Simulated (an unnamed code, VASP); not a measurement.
**BN in VASP and in the unnamed code**

```
B N
1.0
     0.00000    1.81300    1.81300
     1.81300    0.00000    1.81300
     1.81300    1.81300    0.00000
B N
1 1
Direct
  0.00000 0.00000 0.00000
  0.73806 0.75398 0.75398
```

Change from the starting cell: all N atoms moved +0.025 Å, as atom 2 towards its neighbour atom 1 (B) at 1.570 Å.

Alike in both runs: task single point; functional r2SCAN; k mesh 12 × 12 × 12; occupations gaussian, width 0.05 eV; no spin polarisation.

|  | VASP | unnamed code |
| --- | --- | --- |
| version | VASP 6.6.1 | unnamed code |
| potentials or method | VASP PAW PBE potentials, release 64 (B_h, N_h) | scalar-relativistic, plane waves, PAW |
| plane-wave cutoff (eV) | 1460 | 500 |
| valence electrons in the cell | 8 | 8 |

The unnamed code gave:

* gap on the k mesh at the Fermi level (eV): 4.85
* least direct gap on the mesh (eV): 9.28
* pressure (GPa): -5.0
* traceless stress, the component that is largest in VASP (GPa): -0.16
* rms of the force components (eV/Å): 0.361

**Question.** What did VASP give for the same quantities?

**Answer.** gap on the k mesh at the Fermi level (eV): 4.84; least direct gap on the mesh (eV): 9.27; pressure (GPa): -5.4; traceless stress, the component that is largest in VASP (GPa): -0.16; rms of the force components (eV/Å): 0.362.

VASP's potentials were made for PBE, not for r2SCAN. Atom by atom the forces differ by 0.001 eV/Å (rms over components). With one functional, cell and mesh, what is left measures potentials, basis and numerics.

How long it took:

|  | VASP | unnamed code |
| --- | --- | --- |
| wall time | not given | 1.3 s |
| run on | 1 core | 1 thread |
| processor | Intel Xeon Platinum 8259CL (Skylake/Cascade Lake) | AMD EPYC 9R45 (Zen 5) |
| launch command | `mpirun -np 1 vasp_std > vasp.out` | `dft run input.yaml --threads 1 --pin off --max-ram 2560MiB --backend cpu --events-out ev --progress --plain --runs-dir out` |

Each time is that of a single run on a host shared with other jobs, which can slow it. A time includes anything else that the run computed. The unnamed code was a development build.
